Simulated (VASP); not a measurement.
# TaS2 (v_ha.a) in VASP: single point with PBEsol+D3(BJ)

Aim: the single point of TaS2 (v_ha.a) with PBEsol+D3(BJ).

Program: VASP 6.6.1. These are calculated values, not measurements. Logs are shortened: lines on timing, memory, paths and dates and some standing lists are left out, and cuts for length are marked.

## Step 1: The cell of the first run

The cell holds a slab with vacuum, 3 atoms: a = 3.274 Å, b = 3.274 Å, c = 24.520 Å, α = 90.00°, β = 90.00°, γ = 120.00°.

## Step 2: Single point, PBEsol+D3(BJ)

INCAR

```
SYSTEM = TaS2
ALGO = Normal ; DIPOL = 0.5 0.5 0.383
EDIFF = 1E-6 ; ENCUT = 400
GGA = PS ; GGA_COMPAT = .False.
IDIPOL = 3 ; ISIF = 2
ISMEAR = 0 ; IVDW = 12
LASPH = .True. ; LCHARG = .False.
LDIPOL = .True. ; LREAL = .False.
LWAVE = .False. ; NBANDS = 18
NELM = 120 ; NELMDL = -8
PREC = Accurate ; SIGMA = 0.04
```

KPOINTS

```
k-points
0
Gamma
  12 12 1
  0 0 0
```

POSCAR

```
TaS2
1.0
    3.2742289473      0.0000000000      0.0000000000
   -1.6371144736      2.8355654461      0.0000000000
    0.0000000000      0.0000000000     24.5200000000
S Ta
2 1
Direct
    0.6666666667      0.3333333333      0.3190976694
    0.6666666667      0.3333333333      0.4464119085
    0.3333333333      0.6666666667      0.3830768074
```

Potentials or basis: VASP PAW PBE potentials, release 64 (S, Ta_pv).

The run is started by

```bash
$ cat potpaw_PBE.64/S/POTCAR potpaw_PBE.64/Ta_pv/POTCAR > POTCAR
$ mpirun -np 1 vasp_std > vasp.out
```

OUTCAR:

```text
SYSTEM = TaS2
   EDIFF = 1E-6
   ENCUT = 400
   GGA = PS
   ISIF = 2
   ISMEAR = 0
   IVDW = 12
   LASPH = .True.
   LREAL = .False.
   NELM = 120
   NELMDL = -8
   PREC = Accurate
 IVDW          = 12

 ion  position               nearest neighbor table
   1  0.667  0.333  0.319-   3 2.46   3 2.46   3 2.46
   2  0.667  0.333  0.446-   3 2.45   3 2.45   3 2.45
   3  0.333  0.667  0.383-   2 2.45   2 2.45   2 2.45   1 2.46   1 2.46   1 2.46

  LATTYP: Found a hexagonal cell.
 ALAT       =     3.2742289473
 C/A-ratio  =     7.4887860301

  Lattice vectors:

 A1 = (   3.2742289473,   0.0000000000,   0.0000000000)
 A2 = (  -1.6371144736,   2.8355654461,   0.0000000000)
 A3 = (   0.0000000000,   0.0000000000,  24.5200000000)

Analysis of symmetry for initial positions (statically):
=====================================================================
 Subroutine PRICEL returns:
 Original cell was already a primitive cell.

 Routine SETGRP: Setting up the symmetry group for a
 hexagonal supercell.

 Subroutine GETGRP returns: Found  6 space group operations
 (whereof  6 operations were pure point group operations)
 out of a pool of 24 trial point group operations.

The static configuration has the point symmetry C_3v.

Analysis of symmetry for dynamics (positions and initial velocities):
=====================================================================
 Subroutine PRICEL returns:
 Original cell was already a primitive cell.

 Routine SETGRP: Setting up the symmetry group for a
 hexagonal supercell.

 Subroutine GETGRP returns: Found  6 space group operations
 (whereof  6 operations were pure point group operations)
 out of a pool of 24 trial point group operations.

The dynamic configuration has the point symmetry C_3v.

 Subroutine INISYM returns: Found  6 space group operations
 (whereof  6 operations are pure point group operations),
 and found     1 'primitive' translations

----------------------------------------------------------------------------------------

                                     Primitive cell

  volume of cell :     227.6508

  direct lattice vectors                    reciprocal lattice vectors
     3.274228947  0.000000000  0.000000000     0.305415417  0.176331673  0.000000000
    -1.637114474  2.835565446  0.000000000     0.000000000  0.352663347  0.000000000
     0.000000000  0.000000000 24.520000000     0.000000000  0.000000000  0.040783034

  length of vectors
     3.274228947  3.274228947 24.520000000     0.352663347  0.352663347  0.040783034

  position of ions in fractional coordinates (direct lattice)
[... 84 lines left out ...]
   TEBEG  =    0.0;   TEEND  =   0.0 temperature during run
   PSTRESS=    0.0 pullay stress
   NELECT =      23.0000    total number of electrons
   NUPDOWN=      -1.0000    fix difference up-down
   EMIN   =  10.00;   EMAX   =-10.00  energy-range for DOS
   EFERMI =   0.00;   METHOD = LEGACY
   ISMEAR =     0;   SIGMA  =   0.04  broadening in eV -4-tet -1-fermi 0-gaus
   EFERMI_NEDOS =   21; number of points for ismear=-14 and -15
   IALGO  =     38    algorithm
   IMIX   =      4    mixing-type and parameters
     AMIX     =   0.40;   BMIX     =  1.00
     AMIX_MAG =   1.60;   BMIX_MAG =  1.00
  volume/ion in A,a.u.               =      75.88       512.09
  Fermi-wavevector in a.u.,A,eV,Ry     =   0.762479  1.440876  7.910070  0.581374
  Thomas-Fermi vector in A             =   1.861949
   LORBIT       =      0    0 simple, 1 ext, 2 COOP (PROOUT), +10 PAW based schemes
   GGA     = PS    functional components
   LHFCALC =     F    Hartree Fock is set to
   AEXX    =    0.0000 exact exchange contribution
   IVDW    =    12    specifies the selected vdW correction
   LEPSILON=     F    determine dielectric tensor
   LRPA    =     F    only Hartree local field effects (RPA)
 non-spin polarized calculation
 Gauss-broadening in eV      SIGMA  =   0.04
  energy-cutoff  :      400.00
  volume of cell :      227.65
 maximum number of plane-waves:      4219
 NGX is ok and might be reduce to    24
   NGX = 11   NGY = 11   NGZ = 79

 dipolmoment           0.000000      0.000000      0.000110 electrons x Angstroem

 number of electron      22.9999997 magnetization

 dipolmoment           0.000000      0.000000     -0.001928 electrons x Angstroem

 Free energy of the ion-electron system (eV)
  ---------------------------------------------------
  ext. energy  EPLUGINS =         0.00000000
  ---------------------------------------------------
  free energy    TOTEN  =       -24.58950987 eV

  energy without entropy =      -24.58829335  energy(sigma->0) =      -24.58890161

 E-fermi :  -3.2794     XC(G=0):  -3.0544

 val. band max:       -3.2827991680   @ k =   0.2500  -0.0000   0.0000
 cond. band min:      -3.1969753493   @ k =   0.3333   0.1667   0.0000
 fundamental gap:      0.0858238188
 Fermi energy:        -3.2794455409

 k-point     1 :       0.0000    0.0000    0.0000
  band No.  band energies     occupation
      1     -37.6039      2.00000
      2     -37.4487      2.00000
      3     -37.4487      2.00000
      4     -17.4209      2.00000
      5     -15.7765      2.00000
      6      -9.0118      2.00000
[... 376 lines left out ...]
      5     -15.0877      2.00000
      6      -8.3864      2.00000
[... 10 lines left out ...]
     17       3.9042      0.00000
     18       4.1785      0.00000

------------------------ aborting loop because EDIFF is reached ----------------------------------------

 vacuum level on the upper side and lower side of the slab       (xc-potential included)        -0.026         0.010

 Edisp (eV)   -0.71708

 E8    (eV) :    -0.4882

  FORCE on cell =-STRESS in cart. coord.  units (eV):
  Direction    XX          YY          ZZ          XY          YZ          ZX
  --------------------------------------------------------------------------------------
  -------------------------------------------------------------------------------------
  Total       0.05118     0.05118     0.13291     0.00000     0.00000     0.00000
  in kB       0.36020     0.36020     0.93537     0.00000     0.00000     0.00000
  external pressure =        0.55 kB  Pullay stress =        0.00 kB

 VOLUME and BASIS-vectors are now :
 -----------------------------------------------------------------------------
  energy-cutoff  :      400.00
  volume of cell :      227.65
      direct lattice vectors                 reciprocal lattice vectors
     3.274228947  0.000000000  0.000000000     0.305415417  0.176331673  0.000000000
    -1.637114474  2.835565446  0.000000000     0.000000000  0.352663347  0.000000000
     0.000000000  0.000000000 24.520000000     0.000000000  0.000000000  0.040783034

 POSITION                                       TOTAL-FORCE (eV/Angst)
 -----------------------------------------------------------------------------------
      1.63711      0.94519      7.82427        -0.000000     -0.000000      0.045188
      1.63711      0.94519     10.94602        -0.000000      0.000000      0.148942
     -0.00000      1.89038      9.39304         0.000000     -0.000000     -0.194129
 -----------------------------------------------------------------------------------
    total drift:                               -0.000000      0.000000      0.000383

  FREE ENERGIE OF THE ION-ELECTRON SYSTEM (eV)
  ---------------------------------------------------
  free  energy   TOTEN  =       -25.3065928047 eV

  energy  without entropy=      -25.3053762823  energy(sigma->0) =      -25.30598454

 vacuum level on the upper side and lower side of the slab         2.637         2.677
```

OSZICAR:

```text
N       E                     dE             d eps       ncg     rms          rms(c)
DAV:   1     0.120048991704E+03    0.12005E+03   -0.92538E+03   836   0.764E+02
DAV:   2    -0.140050333606E+02   -0.13405E+03   -0.13234E+03   906   0.190E+02
DAV:   3    -0.258203738425E+02   -0.11815E+02   -0.11724E+02  1002   0.560E+01
DAV:   4    -0.260009812602E+02   -0.18061E+00   -0.18031E+00   986   0.796E+00
[... 17 lines left out ...]
DAV:  22    -0.245894860846E+02   -0.30481E-04   -0.93144E-07   746   0.351E-03    0.119E-03
DAV:  23    -0.245895023864E+02   -0.16302E-04   -0.36874E-07   692   0.227E-03    0.106E-03
DAV:  24    -0.245895080752E+02   -0.56889E-05   -0.18234E-07   728   0.142E-03    0.461E-04
DAV:  25    -0.245895092402E+02   -0.11650E-05   -0.23599E-08   600   0.552E-04    0.198E-04
DAV:  26    -0.245895098693E+02   -0.62906E-06   -0.11232E-08   534   0.354E-04
   1 F= -.25306593E+02 E0= -.25305985E+02  d E =-.121652E-02
```

stdout:

```text
POSCAR found type information on POSCAR S Ta
 POSCAR found :  2 types and       3 ions
 scaLAPACK will be used
 -----------------------------------------------------------------------------
|                                                                             |
|                                                                             |
|     You enforced a specific xc type in the INCAR file but a different       |
|     I HOPE YOU KNOW WHAT YOU ARE DOING!                                     |
|                                                                             |
 -----------------------------------------------------------------------------

 LDA part: xc-table for (Slater+PW92), standard interpolation
 POSCAR, INCAR and KPOINTS ok, starting setup
 FFT: planning ... GRIDC
 FFT: planning ... GRID_SOFT
 FFT: planning ... GRID
 WAVECAR not read
 entering main loop
```

Run time: 3.3 min. Hardware: 1 thread of AMD EPYC 7R13, shared host; peak memory 0.26 GiB.

Results:

```yaml
Free_energy: -25.3066 eV
Largest_force: 0.194 eV/Å
Dispersion_energy_per_atom: -0.239 eV
```

Forces on the atoms (eV/Å):
```
S    0.000  0.000  0.045
S    0.000  0.000  0.149
Ta   0.000  0.000 -0.194
```

Caveat: the PAW data sets were made with another functional, which shifts forces and pressure a little; spin-orbit coupling is left out, which moves the levels of the heavy elements.
